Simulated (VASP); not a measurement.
# Sc in VASP: single point with PBEsol+D3(BJ)

Aim: the single point of Sc with PBEsol+D3(BJ).

Everything below comes from runs of VASP 6.6.1. Logs are shortened: lines on timing, memory, paths and dates and some standing lists are left out, and cuts for length are marked.

## 1. The cell of the first run

The cell holds a slab with vacuum, 3 atoms: a = 3.124 Å, b = 3.124 Å, c = 25.048 Å, α = 90.00°, β = 90.00°, γ = 120.00°.

## 2. Single point, PBEsol+D3(BJ)

File INCAR:

```
ALGO = Normal
DIPOL = 0.5 0.5 0.381
EDIFF = 1E-6
ENCUT = 400
GGA = PS
GGA_COMPAT = F
IDIPOL = 3
ISIF = 2
ISMEAR = 1
IVDW = 12
LASPH = T
LCHARG = T
LDIPOL = T
LELF = T
LREAL = F
LVACPOTAV = T
LVHAR = T
LWAVE = F
NBANDS = 24
NELM = 120
NELMDL = -8
PREC = Accurate
SIGMA = 0.1
```

File KPOINTS:

```
k-points
0
Gamma
  12 12 1
```

File POSCAR:

```
Sc
1.0
    3.1238468293      0.0000000000      0.0000000000
   -1.5619234146      2.7053307117      0.0000000000
    0.0000000000      0.0000000000     25.0476862198
Sc
3
Direct
    0.3333333333      0.6666666667      0.2794669311
    0.6666666667      0.3333333333      0.3798516228
    0.3333333333      0.6666666667      0.4841879637
```

Potentials or basis: VASP PAW PBE potentials, release 64 (Sc_sv).

Started as:

```console
cat potpaw_PBE.64/Sc_sv/POTCAR > POTCAR
mpirun -np 1 vasp_std > vasp.out
```

OUTCAR:

```text
EDIFF = 1E-6
   ENCUT = 400
   GGA = PS
   ISIF = 2
   ISMEAR = 1
   IVDW = 12
   LASPH = T
   LREAL = F
   NELM = 120
   NELMDL = -8
   PREC = Accurate
 IVDW          = 12

 ion  position               nearest neighbor table
   1  0.333  0.667  0.279-   2 3.09   2 3.09   2 3.09
   2  0.667  0.333  0.380-   1 3.09   1 3.09   1 3.09   3 3.18   3 3.18   3 3.18
   3  0.333  0.667  0.484-   2 3.18   2 3.18   2 3.18

  LATTYP: Found a hexagonal cell.
 ALAT       =     3.1238468293
 C/A-ratio  =     8.0182184302

  Lattice vectors:

 A1 = (   3.1238468293,   0.0000000000,   0.0000000000)
 A2 = (  -1.5619234146,   2.7053307117,   0.0000000000)
 A3 = (   0.0000000000,   0.0000000000,  25.0476862198)

Analysis of symmetry for initial positions (statically):
=====================================================================
 Subroutine PRICEL returns:
 Original cell was already a primitive cell.

 Routine SETGRP: Setting up the symmetry group for a
 hexagonal supercell.

 Subroutine GETGRP returns: Found  6 space group operations
 (whereof  6 operations were pure point group operations)
 out of a pool of 24 trial point group operations.

The static configuration has the point symmetry C_3v.

Analysis of symmetry for dynamics (positions and initial velocities):
=====================================================================
 Subroutine PRICEL returns:
 Original cell was already a primitive cell.

 Routine SETGRP: Setting up the symmetry group for a
 hexagonal supercell.

 Subroutine GETGRP returns: Found  6 space group operations
 (whereof  6 operations were pure point group operations)
 out of a pool of 24 trial point group operations.

The dynamic configuration has the point symmetry C_3v.

 Subroutine INISYM returns: Found  6 space group operations
 (whereof  6 operations are pure point group operations),
 and found     1 'primitive' translations

----------------------------------------------------------------------------------------

                                     Primitive cell

  volume of cell :     211.6790

  direct lattice vectors                    reciprocal lattice vectors
     3.123846829  0.000000000  0.000000000     0.320118128  0.184820288  0.000000000
    -1.561923415  2.705330712  0.000000000     0.000000000  0.369640575  0.000000000
     0.000000000  0.000000000 25.047686220     0.000000000  0.000000000  0.039923847

  length of vectors
     3.123846829  3.123846829 25.047686220     0.369640575  0.369640575  0.039923847

  position of ions in fractional coordinates (direct lattice)
     0.333333333  0.666666667  0.279466931
     0.666666667  0.333333333  0.379851623
     0.333333333  0.666666667  0.484187964

  ion indices of the primitive-cell ions
   primitive index   ion index
                 1           1
                 2           2
                 3           3

----------------------------------------------------------------------------------------

 KPOINTS: k-points

Automatic generation of k-mesh.
 Grid dimensions read from file:
 generate k-points for:   12   12    1

 Generating k-lattice:

  Cartesian coordinates                     Fractional coordinates (reciprocal lattice)
     0.026676511  0.015401691  0.000000000     0.083333333 -0.000000000  0.000000000
     0.000000000  0.030803381  0.000000000     0.000000000  0.083333333  0.000000000
     0.000000000  0.000000000  0.039923847     0.000000000  0.000000000  1.000000000

  Length of vectors
     0.030803381  0.030803381  0.039923847

  Shift w.r.t. Gamma in fractional coordinates (k-lattice)
     0.000000000  0.000000000  0.000000000

 Subroutine IBZKPT returns following result:
 ===========================================

 Found     19 irreducible k-points:

 Following reciprocal coordinates:
            Coordinates               Weight
  0.000000  0.000000  0.000000      1.000000
  0.083333  0.000000  0.000000      6.000000
  0.166667  0.000000  0.000000      6.000000
  0.250000  0.000000  0.000000      6.000000
  0.333333  0.000000  0.000000      6.000000
  0.416667  0.000000  0.000000      6.000000
[... 11 lines left out ...]
  0.333333  0.250000  0.000000     12.000000
  0.333333  0.333333  0.000000      2.000000
   k-points           NKPTS =     19   k-points in BZ     NKDIM =     19   number of bands    NBANDS=     24
   number of dos      NEDOS =    301   number of ions     NIONS =      3
   total plane-waves  NPLWV =  67200
   dimension x,y,z NGX =    20 NGY =   20 NGZ =  168
   dimension x,y,z NGXF=    40 NGYF=   40 NGZF=  336
   ions per type =               3
   NGX,Y,Z   is equivalent  to a cutoff of  10.64, 10.64, 11.15 a.u.
   NGXF,Y,Z  is equivalent  to a cutoff of  21.29, 21.29, 22.30 a.u.
 SYSTEM =  unknown system
   PREC   = accura    normal or accurate (medium, high low for compatibility)
   ISTART =      0    job   : 0-new  1-cont  2-samecut
   ICHARG =      2    charge: 1-file 2-atom 10-const
   ISPIN  =      1    spin polarized calculation?
   LNONCOLLINEAR =      F non collinear calculations
   LSORBIT =      F    spin-orbit coupling
   LASPH  =      T    aspherical Exc in radial PAW
   ENCUT  =  400.0 eV  29.40 Ry    5.42 a.u.   5.09  5.09 40.85*2*pi/ulx,y,z
   NELM   =    120;   NELMIN=  2; NELMDL= -8     # of ELM steps
   EDIFF  = 0.1E-05   stopping-criterion for ELM
   LREAL  =      F    real-space projection
   EDIFFG = 0.1E-04   stopping-criterion for IOM
   NSW    =      0    number of steps for IOM
   IBRION =     -1    ionic relax: 0-MD 1-quasi-New 2-CG
   NFREE  =      0    steps in history (QN), initial steepest desc. (CG)
   ISIF   =      2    stress and relaxation
   ISYM   =      2    0-nonsym 1-usesym 2-fastsym
   POTIM  = 0.5000    time-step for ionic-motion
   TEBEG  =    0.0;   TEEND  =   0.0 temperature during run
   PSTRESS=    0.0 pullay stress
   NELECT =      33.0000    total number of electrons
   NUPDOWN=      -1.0000    fix difference up-down
   EMIN   =  10.00;   EMAX   =-10.00  energy-range for DOS
   EFERMI =   0.00;   METHOD = LEGACY
   ISMEAR =     1;   SIGMA  =   0.10  broadening in eV -4-tet -1-fermi 0-gaus
   EFERMI_NEDOS =   21; number of points for ismear=-14 and -15
   IALGO  =     38    algorithm
   IMIX   =      4    mixing-type and parameters
     AMIX     =   0.40;   BMIX     =  1.00
     AMIX_MAG =   1.60;   BMIX_MAG =  1.00
  volume/ion in A,a.u.               =      70.56       476.16
  Fermi-wavevector in a.u.,A,eV,Ry     =   0.881090  1.665019 10.562468  0.776319
  Thomas-Fermi vector in A             =   2.001539
   LORBIT       =      0    0 simple, 1 ext, 2 COOP (PROOUT), +10 PAW based schemes
   GGA     = PS    functional components
   LHFCALC =     F    Hartree Fock is set to
   AEXX    =    0.0000 exact exchange contribution
   IVDW    =    12    specifies the selected vdW correction
   LEPSILON=     F    determine dielectric tensor
   LRPA    =     F    only Hartree local field effects (RPA)
 non-spin polarized calculation
 Methfessel and Paxton  Order N= 1 SIGMA  =   0.10
  energy-cutoff  :      400.00
  volume of cell :      211.68
 maximum number of plane-waves:      3875
   NGX = 11   NGY = 11   NGZ = 81

 dipolmoment           0.000000      0.000000     -0.014064 electrons x Angstroem

 number of electron      32.9999996 magnetization

 dipolmoment           0.000000      0.000000      0.004514 electrons x Angstroem

 Free energy of the ion-electron system (eV)
  ---------------------------------------------------
  ext. energy  EPLUGINS =         0.00000000
  ---------------------------------------------------
  free energy    TOTEN  =       -18.16175159 eV

  energy without entropy =      -18.16068750  energy(sigma->0) =      -18.16139689

 E-fermi :  -1.0443     XC(G=0):  -4.0408

 val. band max:       -1.0669895523   @ k =   0.2500   0.0833   0.0000
 cond. band min:      -1.0404114450   @ k =   0.0000   0.0000   0.0000
 fundamental gap:      0.0265781073
 Fermi energy:        -1.0443293782

 k-point     1 :       0.0000    0.0000    0.0000
  band No.  band energies     occupation
      1     -50.3323      2.00000
      2     -50.2400      2.00000
      3     -49.7257      2.00000
      4     -29.1549      2.00000
      5     -29.0596      2.00000
      6     -28.8030      2.00000
[... 16 lines left out ...]
     23       0.6124     -0.00000
     24       1.0204      0.00000

 k-point     2 :       0.0833    0.0000    0.0000
  band No.  band energies     occupation
      1     -50.3276      2.00000
      2     -50.2352      2.00000
      3     -49.7211      2.00000
      4     -29.1475      2.00000
      5     -29.0550      2.00000
      6     -28.8360      2.00000
[... 16 lines left out ...]
     23       0.7421     -0.00000
     24       0.9229     -0.00000

 k-point     3 :       0.1667    0.0000    0.0000
  band No.  band energies     occupation
      1     -50.3148      2.00000
      2     -50.2222      2.00000
      3     -49.7087      2.00000
      4     -29.1276      2.00000
      5     -29.0426      2.00000
      6     -28.9246      2.00000
[... 16 lines left out ...]
     23       0.9777      0.00000
     24       1.1132      0.00000

 k-point     4 :       0.2500    0.0000    0.0000
  band No.  band energies     occupation
      1     -50.2973      2.00000
      2     -50.2044      2.00000
      3     -49.6917      2.00000
      4     -29.1032      2.00000
      5     -29.0482      2.00000
      6     -29.0201      2.00000
[... 16 lines left out ...]
     23       1.1821      0.00000
     24       1.5260      0.00000

 k-point     5 :       0.3333    0.0000    0.0000
  band No.  band energies     occupation
      1     -50.2798      2.00000
      2     -50.1865      2.00000
      3     -49.6747      2.00000
      4     -29.1635      2.00000
      5     -29.0915      2.00000
      6     -29.0678      2.00000
[... 316 lines left out ...]
 k-point    17 :       0.2500    0.2500    0.0000
  band No.  band energies     occupation
      1     -50.2622      2.00000
      2     -50.1686      2.00000
      3     -49.6576      2.00000
      4     -29.1881      2.00000
      5     -29.1092      2.00000
      6     -29.0555      2.00000
[... 16 lines left out ...]
     23       1.1569      0.00000
     24       1.7898      0.00000

 k-point    18 :       0.3333    0.2500    0.0000
  band No.  band energies     occupation
      1     -50.2557      2.00000
      2     -50.1620      2.00000
      3     -49.6513      2.00000
      4     -29.1918      2.00000
      5     -29.1131      2.00000
      6     -29.0545      2.00000
[... 16 lines left out ...]
     23       1.2484      0.00000
     24       2.0919      0.00000

 k-point    19 :       0.3333    0.3333    0.0000
  band No.  band energies     occupation
      1     -50.2533      2.00000
      2     -50.1595      2.00000
      3     -49.6490      2.00000
      4     -29.1379      2.00000
      5     -29.1297      2.00000
      6     -29.0580      2.00000
[... 16 lines left out ...]
     23       1.3263      0.00000
     24       2.1227      0.00000

------------------------ aborting loop because EDIFF is reached ----------------------------------------

 Edisp (eV)   -0.87159

 E8    (eV) :    -0.6360

  FORCE on cell =-STRESS in cart. coord.  units (eV):
  Direction    XX          YY          ZZ          XY          YZ          ZX
  --------------------------------------------------------------------------------------
  -------------------------------------------------------------------------------------
  Total       0.84363     0.84363    -0.27379     0.00000     0.00000    -0.00000
  in kB       6.38537     6.38537    -2.07229     0.00000     0.00000    -0.00000
  external pressure =        3.57 kB  Pullay stress =        0.00 kB

 VOLUME and BASIS-vectors are now :
 -----------------------------------------------------------------------------
  energy-cutoff  :      400.00
  volume of cell :      211.68
      direct lattice vectors                 reciprocal lattice vectors
     3.123846829  0.000000000  0.000000000     0.320118128  0.184820288  0.000000000
    -1.561923415  2.705330712  0.000000000     0.000000000  0.369640575  0.000000000
     0.000000000  0.000000000 25.047686220     0.000000000  0.000000000  0.039923847

 POSITION                                       TOTAL-FORCE (eV/Angst)
 -----------------------------------------------------------------------------------
     -0.00000      1.80355      7.00000        -0.000000      0.000000     -0.057358
      1.56192      0.90178      9.51440         0.000000      0.000000      0.192810
     -0.00000      1.80355     12.12779         0.000000     -0.000000     -0.135452
 -----------------------------------------------------------------------------------
    total drift:                                0.000000     -0.000000      0.000396

  FREE ENERGIE OF THE ION-ELECTRON SYSTEM (eV)
  ---------------------------------------------------
  free  energy   TOTEN  =       -19.0333420681 eV

  energy  without entropy=      -19.0322779799  energy(sigma->0) =      -19.03298737

 vacuum level on the upper side and lower side of the slab         2.662         2.566
```

Run time: 2.8 min. Hardware: 1 thread of Intel Xeon 8481C, shared host; peak memory 0.27 GiB.

Results:

| Property | Result |
| --- | --- |
| Free energy | -19.0333 eV |
| Largest force | 0.193 eV/Å |
| Band gap on the k mesh | zero (an odd number of electrons rules out a gap without spin polarisation) |
| Dispersion energy per atom | -0.291 eV |

Forces on the atoms (eV/Å):
```
Sc   0.000  0.000 -0.057
Sc   0.000  0.000  0.193
Sc   0.000  0.000 -0.135
```

Levels at points of the mesh, in eV from the Fermi level:
```csv
k point,band 15,band 16,band 17,band 18,band 19,band 20
"(0.00, 0.00, 0.00)",-2.46,0.00,0.07,0.64,1.41,1.60
"(0.50, 0.00, 0.00)",-1.26,-0.54,-0.21,0.52,0.85,1.50
```

Caveat: the PAW data sets were made with another functional, which shifts forces and pressure a little.

The gap in the log of VASP goes by the Fermi energy; the results here count the filled bands.